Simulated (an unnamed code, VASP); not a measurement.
TaC: VASP beside the unnamed code

The input INCAR:

```
  PREC = Accurate
  ENCUT = 600
  EDIFF = 1E-6
  ISMEAR = -1
  SIGMA = 0.05
  LREAL = F
  LASPH = T
  NELM = 120
  ALGO = Normal
  ISIF = 2
  LWAVE = F
  LCHARG = T
  GGA = RE
  LELF = T
  LVHAR = T
  NBANDS = 14
  GGA_COMPAT = F
```

Contents of KPOINTS:

```
Automatic mesh
0
Gamma
  10 10 10
```

File POSCAR:

```
TaC
1.0
    0.0000000000      2.2230000000      2.2230000000
    2.2230000000      0.0000000000      2.2230000000
    2.2230000000      2.2230000000      0.0000000000
Ta C
1 1
Direct
    0.0000000000      0.0000000000      0.0000000000
    0.5000000000      0.5000000000      0.5000000000
```

input.yaml

```yaml
crystal:
  lattice:
    - [0.0, 2.223, 2.223]
    - [2.223, 0.0, 2.223]
    - [2.223, 2.223, 0.0]
  atoms:
    - { symbol: Ta, position: [0.0, 0.0, 0.0] }
    - { symbol: C, position: [0.5, 0.5, 0.5] }
kpoints:
  mp_grid: { grid: [10, 10, 10] }
  band_path:
    path:
      - [0.0, 0.0, 0.0]
      - [0.5, 0.0, 0.5]
      - [0.5, 0.25, 0.75]
      - [0.375, 0.375, 0.75]
      - [0.0, 0.0, 0.0]
      - [0.5, 0.5, 0.5]
      - [0.625, 0.25, 0.625]
      - [0.5, 0.25, 0.75]
    npoints: 8
scf:
  occupations: { method: fermi_dirac, width: 0.05 }
hamiltonian:
  xc: revpbe
  pseudopotentials: { kind: all_electron, lapw: { basis_error: 0.001 } }
output:
  forces: true
  stress: true
  eigenvalues: true
```

Alike in both runs: functional revPBE; k mesh 10 × 10 × 10; occupations fermi-dirac, width 0.05 eV; no spin polarisation.

```csv
,VASP,unnamed code
version,VASP 6.6.1,unnamed code
potentials or method,"VASP PAW PBE potentials, release 64 (Ta_pv, C), cutoff 600 eV","all-electron LAPW, scalar-relativistic"
task,single point,band structure
```

|  | VASP | unnamed code | unnamed code less VASP |
| --- | --- | --- | --- |
| gap on the k mesh at the Fermi level (eV) | none | none | - |
| pressure (GPa) | 10.3 | 9.7 | -0.65 |

VASP's potentials were made for PBE, not for revPBE. A gap of «none» marks a metal or a gap that the smearing closes. The unnamed code ran all-electron here, and VASP with PAW potentials.

Neither program's run includes spin-orbit coupling.

Cost of the runs:

|  | VASP | unnamed code |
| --- | --- | --- |
| wall time | not given | 16 s |
| run on | 1 core | 1 thread |
| processor | Intel Xeon 6975P-C | Arm Neoverse V1 |
| launch command | `mpirun -np 1 vasp_std > vasp.out` | `dft run input.yaml --threads 1 --pin off --max-ram 3072MiB --backend cpu --events-out ev --progress --plain --runs-dir out` |

Each time is that of a single run on a shared host, so it is rough. A run may also have computed things that aren't shown. The unnamed code was a development build. These times show the scale of the cost.
